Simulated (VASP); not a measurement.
Set up this calculation in VASP 6.6.1, as the native input.

| Item | Value |
| --- | --- |
| Task | single point |
| Functional | PBE |
| Potentials or basis | VASP PAW PBE potentials, release 64 (Cm, Ge_d) |
| Cutoff | 520 eV |
| k mesh | 8 × 8 × 8 |
| Occupations | gaussian, width 0.05 eV |
| Spin | collinear spin |
| Starting moments | [7.0, 0.0, 0.0, 0.0] μB |
| Dipole correction | no |
| Further INCAR settings | ALGO = Normal; EDIFF = 1e-06; NBANDS = 42 |

The structure of CmGe3 lies in POSCAR:

```
CmGe3
1.0
    4.4840588216      0.0000000000      0.0000000000
    0.0000000000      4.4840588216      0.0000000000
    0.0000000000      0.0000000000      4.4840588216
Cm Ge
1 3
Direct
    0.0000000000      0.0000000000      0.0000000000
    0.0000000000      0.5000000000      0.5000000000
    0.5000000000      0.5000000000      0.0000000000
    0.5000000000      0.0000000000      0.5000000000
```

These files were run (other wordings do the same):

INCAR

```
SYSTEM = CmGe3
  PREC = Accurate
  ENCUT = 520
  EDIFF = 1E-6
  ISMEAR = 0
  SIGMA = 0.05
  LREAL = .FALSE.
  LASPH = .TRUE.
  NELM = 150
  ALGO = Normal
  ISIF = 2
  LWAVE = .FALSE.
  LCHARG = .FALSE.
  ISPIN = 2
  MAGMOM = 7 0 0 0
  LORBIT = 11
  LMAXMIX = 6
  GGA = PE
  NBANDS = 42
```

KPOINTS

```
regular mesh
0
G
  8 8 8
  0 0 0
```

Potentials or basis: VASP PAW PBE potentials, release 64 (Cm, Ge_d).

Command:

```bash
$ cat potpaw_PBE.64/Cm/POTCAR potpaw_PBE.64/Ge_d/POTCAR > POTCAR
$ mpirun -np 1 vasp_std > vasp.out
```

Results of the run:

```json
{"Pressure": "-9.5 GPa", "Net moment": "0.49 μB per cell", "Site moments": "Cm +0.57; Ge -0.01 μB", "Valence electrons inside the program's atomic spheres": "Cm 16.28; Ge 12.17"}
```

Caveat: the magnetic or orbital state may not be the lowest; the cell stands under tension; a moment this small can come from the mesh or the smearing.

It took 9.7 min on 1 thread of AMD EPYC 9R45 96-Core Processor (Zen 5), on a shared host, peak memory 0.37 GiB.
